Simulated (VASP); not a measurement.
# Rb (Im-3m) in VASP: single point with PBEsol

Aim: the single point of Rb with PBEsol.

All numbers are computed with VASP 6.6.1; they aren't measurements. Logs are shortened: lines on timing, memory, paths and dates and some standing lists are left out, and cuts for length are marked.

## (1) The cell of the first run

It takes space group Im-3m (No. 229, cubic). The conventional cell has a = 5.559 Å, b = 5.559 Å, c = 5.559 Å, α = 90.00°, β = 90.00°, γ = 90.00°.

## (2) Single point, PBEsol

Contents of INCAR:

```
SYSTEM = Rb
  PREC = Accurate
  ENCUT = 500
  EDIFF = 1E-6
  ISMEAR = -1
  SIGMA = 0.1
  LREAL = .False.
  LASPH = .True.
  NELM = 120
  ALGO = Normal
  ISIF = 2
  LWAVE = .False.
  LCHARG = .False.
  GGA = PS
  NBANDS = 10
  GGA_COMPAT = .False.
```

Contents of KPOINTS:

```
Automatic mesh
0
Gamma
  5 5 5
  0 0 0
```

Contents of POSCAR:

```
Rb
1.0
    4.8139388746     -0.0000000267     -0.0000000462
   -1.6046462664      4.5386251054     -0.0000000462
   -1.6046462664     -2.2693124861      3.9305646780
Rb
1
Direct
    0.0000000000      0.0000000000      0.0000000000
```

Potentials or basis: VASP PAW PBE potentials, release 64 (Rb_sv).

Run with:

```
$ cat potpaw_PBE.64/Rb_sv/POTCAR > POTCAR
$ mpirun -np 1 vasp_std > vasp.out
```

OUTCAR:

```text
SYSTEM = Rb
   PREC = Accurate
   ENCUT = 500
   EDIFF = 1E-6
   ISMEAR = -1
   LREAL = .False.
   LASPH = .True.
   NELM = 120
   ISIF = 2
   GGA = PS

 ion  position               nearest neighbor table
   1  0.000  0.000  0.000-

  LATTYP: Found a body centered cubic cell.
 ALAT       =     5.5586578102

  Lattice vectors:

 A1 = (   4.8139388746,  -0.0000000267,  -0.0000000462)
 A2 = (  -1.6046462664,   4.5386251054,  -0.0000000462)
 A3 = (  -1.6046462664,  -2.2693124861,   3.9305646780)

Analysis of symmetry for initial positions (statically):
=====================================================================
 Subroutine PRICEL returns:
 Original cell was already a primitive cell.

 Routine SETGRP: Setting up the symmetry group for a
 body centered cubic supercell.

 Subroutine GETGRP returns: Found 48 space group operations
 (whereof 48 operations were pure point group operations)
 out of a pool of 48 trial point group operations.

The static configuration has the point symmetry O_h .

Analysis of symmetry for dynamics (positions and initial velocities):
=====================================================================
 Subroutine PRICEL returns:
 Original cell was already a primitive cell.

 Routine SETGRP: Setting up the symmetry group for a
 body centered cubic supercell.

 Subroutine GETGRP returns: Found 48 space group operations
 (whereof 48 operations were pure point group operations)
 out of a pool of 48 trial point group operations.

The dynamic configuration has the point symmetry O_h .

 Subroutine INISYM returns: Found 48 space group operations
 (whereof 48 operations are pure point group operations),
 and found     1 'primitive' translations

----------------------------------------------------------------------------------------

                                     Primitive cell

  volume of cell :      85.8776

  direct lattice vectors                    reciprocal lattice vectors
     4.813938875 -0.000000027 -0.000000046     0.207730101  0.073443681  0.127208184
    -1.604646266  4.538625105 -0.000000046     0.000000002  0.220331044  0.127208184
    -1.604646266 -2.269312486  3.930564678     0.000000002  0.000000003  0.254416374

  length of vectors
     4.813938875  4.813938875  4.813938875     0.254416374  0.254416374  0.254416374

  position of ions in fractional coordinates (direct lattice)
     0.000000000  0.000000000  0.000000000

  ion indices of the primitive-cell ions
   primitive index   ion index
                 1           1

----------------------------------------------------------------------------------------

 KPOINTS: Automatic mesh

Automatic generation of k-mesh.
 Grid dimensions read from file:
 generate k-points for:    5    5    5

 Generating k-lattice:

  Cartesian coordinates                     Fractional coordinates (reciprocal lattice)
     0.041546020  0.014688736  0.025441637     0.200000000 -0.000000000  0.000000000
     0.000000000  0.044066209  0.025441637     0.000000000  0.200000000  0.000000000
     0.000000000  0.000000001  0.050883275     0.000000000  0.000000000  0.200000000

  Length of vectors
     0.050883275  0.050883275  0.050883275

  Shift w.r.t. Gamma in fractional coordinates (k-lattice)
     0.000000000  0.000000000  0.000000000

 Subroutine IBZKPT returns following result:
 ===========================================

 Found     10 irreducible k-points:

 Following reciprocal coordinates:
            Coordinates               Weight
  0.000000  0.000000  0.000000      1.000000
  0.200000  0.000000  0.000000     12.000000
  0.400000  0.000000  0.000000     12.000000
  0.200000  0.200000  0.000000     24.000000
  0.400000  0.200000  0.000000     24.000000
  0.200000  0.200000  0.200000      8.000000
 -0.200000  0.200000  0.200000      6.000000
 -0.400000  0.400000  0.200000     24.000000
 -0.400000 -0.400000  0.200000      8.000000
 -0.400000  0.400000  0.400000      6.000000
   k-points           NKPTS =     10   k-points in BZ     NKDIM =     10   number of bands    NBANDS=     10
   number of dos      NEDOS =    301   number of ions     NIONS =      1
   total plane-waves  NPLWV =  46656
   dimension x,y,z NGX =    36 NGY =   36 NGZ =   36
   dimension x,y,z NGXF=    72 NGYF=   72 NGZF=   72
   ions per type =               1
   NGX,Y,Z   is equivalent  to a cutoff of  12.43, 12.43, 12.43 a.u.
   NGXF,Y,Z  is equivalent  to a cutoff of  24.86, 24.86, 24.86 a.u.
 SYSTEM =  Rb
   PREC   = accura    normal or accurate (medium, high low for compatibility)
   ISTART =      0    job   : 0-new  1-cont  2-samecut
   ICHARG =      2    charge: 1-file 2-atom 10-const
   ISPIN  =      1    spin polarized calculation?
   LNONCOLLINEAR =      F non collinear calculations
   LSORBIT =      F    spin-orbit coupling
   LASPH  =      T    aspherical Exc in radial PAW
   ENCUT  =  500.0 eV  36.75 Ry    6.06 a.u.   8.78  8.78  8.78*2*pi/ulx,y,z
   NELM   =    120;   NELMIN=  2; NELMDL= -5     # of ELM steps
   EDIFF  = 0.1E-05   stopping-criterion for ELM
   LREAL  =      F    real-space projection
   EDIFFG = 0.1E-04   stopping-criterion for IOM
   NSW    =      0    number of steps for IOM
   IBRION =     -1    ionic relax: 0-MD 1-quasi-New 2-CG
   NFREE  =      0    steps in history (QN), initial steepest desc. (CG)
   ISIF   =      2    stress and relaxation
   ISYM   =      2    0-nonsym 1-usesym 2-fastsym
   POTIM  = 0.5000    time-step for ionic-motion
   TEBEG  =    0.0;   TEEND  =   0.0 temperature during run
   PSTRESS=    0.0 pullay stress
   NELECT =       9.0000    total number of electrons
   NUPDOWN=      -1.0000    fix difference up-down
   EMIN   =  10.00;   EMAX   =-10.00  energy-range for DOS
   EFERMI =   0.00;   METHOD = LEGACY
   ISMEAR =    -1;   SIGMA  =   0.10  broadening in eV -4-tet -1-fermi 0-gaus
   EFERMI_NEDOS =   21; number of points for ismear=-14 and -15
   IALGO  =     38    algorithm
   IMIX   =      4    mixing-type and parameters
     AMIX     =   0.40;   BMIX     =  1.00
     AMIX_MAG =   1.60;   BMIX_MAG =  1.00
  volume/ion in A,a.u.               =      85.88       579.53
  Fermi-wavevector in a.u.,A,eV,Ry     =   0.771843  1.458572  8.105560  0.595742
  Thomas-Fermi vector in A             =   1.873348
   LORBIT       =      0    0 simple, 1 ext, 2 COOP (PROOUT), +10 PAW based schemes
   GGA     = PS    functional components
   LHFCALC =     F    Hartree Fock is set to
   AEXX    =    0.0000 exact exchange contribution
   IVDW    =     0    specifies the selected vdW correction
   LEPSILON=     F    determine dielectric tensor
   LRPA    =     F    only Hartree local field effects (RPA)
 non-spin polarized calculation
  energy-cutoff  :      500.00
  volume of cell :       85.88
 maximum number of plane-waves:      2196
   NGX = 17   NGY = 17   NGZ = 17

 number of electron       9.0000000 magnetization

 Free energy of the ion-electron system (eV)
  ---------------------------------------------------
  ext. energy  EPLUGINS =         0.00000000
  ---------------------------------------------------
  free energy    TOTEN  =        -1.04652386 eV

  energy without entropy =       -1.01759065  energy(sigma->0) =       -1.03205726

 E-fermi :   0.0878     XC(G=0):  -5.6667

 val. band max:       -0.2423145636   @ k =   0.4000   0.0000   0.0000
 cond. band min:       0.1608032204   @ k =  -0.4000   0.4000   0.2000
 fundamental gap:      0.4031177840
 Fermi energy:         0.0877792164

 k-point     1 :       0.0000    0.0000    0.0000
  band No.  band energies     occupation
      1     -28.7501      2.00000
      2     -12.7905      2.00000
      3     -12.7905      2.00000
      4     -12.7905      2.00000
      5      -1.9775      2.00000
      6       3.8093      0.00000
      7       3.8093      0.00000
      8       3.8093      0.00000
      9       4.7967      0.00000
     10       4.7967      0.00000

 k-point     2 :       0.2000    0.0000    0.0000
  band No.  band energies     occupation
      1     -28.7482      2.00000
      2     -12.8322      2.00000
      3     -12.8041      2.00000
      4     -12.7906      2.00000
      5      -1.4918      2.00000
      6       2.9590      0.00000
      7       3.2918      0.00000
      8       4.2712      0.00000
      9       4.5492      0.00000
     10       4.7013      0.00000

 k-point     3 :       0.4000    0.0000    0.0000
  band No.  band energies     occupation
      1     -28.7450      2.00000
      2     -12.8975      2.00000
      3     -12.8259      2.00000
      4     -12.7907      2.00000
      5      -0.2423      1.92892
      6       1.4406      0.00000
      7       2.7460      0.00000
      8       4.5737      0.00000
      9       5.0008      0.00000
     10       5.5650      0.00000

 k-point     4 :       0.2000    0.2000    0.0000
  band No.  band energies     occupation
      1     -28.7456      2.00000
      2     -12.8757      2.00000
      3     -12.8225      2.00000
      4     -12.7997      2.00000
      5      -0.6065      1.99807
      6       2.1111      0.00000
      7       2.5348      0.00000
      8       4.4580      0.00000
      9       4.6919      0.00000
     10       5.3251      0.00000

 k-point     5 :       0.4000    0.2000    0.0000
  band No.  band energies     occupation
      1     -28.7441      2.00000
      2     -12.8939      2.00000
      3     -12.8452      2.00000
      4     -12.8022      2.00000
      5       0.6838      0.00515
      6       0.9962      0.00023
      7       2.1317      0.00000
      8       4.1592      0.00000
      9       5.1387      0.00000
     10       5.2757      0.00000

 k-point     6 :       0.2000    0.2000    0.2000
  band No.  band energies     occupation
      1     -28.7444      2.00000
      2     -12.8785      2.00000
      3     -12.8291      2.00000
      4     -12.8291      2.00000
      5       0.5463      0.02019
      6       1.6893      0.00000
      7       1.6893      0.00000
      8       3.4675      0.00000
      9       5.4421      0.00000
     10       5.4421      0.00000

 k-point     7 :      -0.2000    0.2000    0.2000
  band No.  band energies     occupation
      1     -28.7464      2.00000
      2     -12.8376      2.00000
      3     -12.8184      2.00000
      4     -12.8184      2.00000
      5      -1.0313      1.99997
      6       2.8886      0.00000
      7       3.2576      0.00000
      8       3.2576      0.00000
      9       4.4122      0.00000
     10       5.3193      0.00000

 k-point     8 :      -0.4000    0.4000    0.2000
  band No.  band energies     occupation
      1     -28.7435      2.00000
      2     -12.8874      2.00000
      3     -12.8413      2.00000
      4     -12.8207      2.00000
      5       0.1608      0.65028
      6       1.5873      0.00000
      7       2.9816      0.00000
      8       3.1906      0.00000
      9       4.6039      0.00000
     10       5.5212      0.00000

 k-point     9 :      -0.4000   -0.4000    0.2000
  band No.  band energies     occupation
      1     -28.7421      2.00000
      2     -12.8767      2.00000
      3     -12.8767      2.00000
      4     -12.8276      2.00000
      5       1.2250      0.00002
      6       1.2250      0.00002
      7       1.8777      0.00000
      8       4.0931      0.00000
      9       4.0931      0.00000
     10       5.2709      0.00000

 k-point    10 :      -0.4000    0.4000    0.4000
  band No.  band energies     occupation
      1     -28.7410      2.00000
      2     -12.8732      2.00000
      3     -12.8660      2.00000
      4     -12.8660      2.00000
      5       0.9748      0.00028
      6       1.4813      0.00000
      7       3.2596      0.00000
      8       3.3364      0.00000
      9       3.3364      0.00000
     10       5.8549      0.00000

------------------------ aborting loop because EDIFF is reached ----------------------------------------

  FORCE on cell =-STRESS in cart. coord.  units (eV):
  Direction    XX          YY          ZZ          XY          YZ          ZX
  --------------------------------------------------------------------------------------
  -------------------------------------------------------------------------------------
  Total        0.0007355      0.0007355      0.0007355     -0.0000000     -0.0000000     -0.0000000
  in kB        0.0137210      0.0137210      0.0137210     -0.0000000     -0.0000000     -0.0000000
  external PRESSURE =       0.0137210 kB  Pullay stress =       0.0000000 kB

 VOLUME and BASIS-vectors are now :
 -----------------------------------------------------------------------------
  energy-cutoff  :      500.00
  volume of cell :       85.88
      direct lattice vectors                 reciprocal lattice vectors
     4.813938875 -0.000000027 -0.000000046     0.207730101  0.073443681  0.127208184
    -1.604646266  4.538625105 -0.000000046     0.000000002  0.220331044  0.127208184
    -1.604646266 -2.269312486  3.930564678     0.000000002  0.000000003  0.254416374

 POSITION                                       TOTAL-FORCE (eV/Angst)
 -----------------------------------------------------------------------------------
      0.00000      0.00000      0.00000        -0.000000      0.000000      0.000000
 -----------------------------------------------------------------------------------
    total drift:                                0.000000      0.000000     -0.000000

  FREE ENERGIE OF THE ION-ELECTRON SYSTEM (eV)
  ---------------------------------------------------
  free  energy   TOTEN  =        -1.0465238589 eV

  energy  without entropy=       -1.0175906515  energy(sigma->0) =       -1.03205726
```

Wall time 5.3 s (1 thread of Intel Xeon 8481C, shared host); peak memory 0.19 GiB.

What came out:

- Free energy: -1.0465 eV
- Pressure: 0.0 GPa
- Band gap on the k mesh: zero (an odd number of electrons rules out a gap without spin polarisation)

Levels at points of the mesh, in eV from the Fermi level:
```
           k point  band 2  band 3  band 4  band 5  band 6  band 7
(0.00, 0.00, 0.00)  -12.88  -12.88  -12.88   -2.07    3.72    3.72
```

Caveat: the PAW data sets were made with another functional, which shifts forces and pressure a little.

The gap in the log of VASP goes by the Fermi energy; the results here count the filled bands.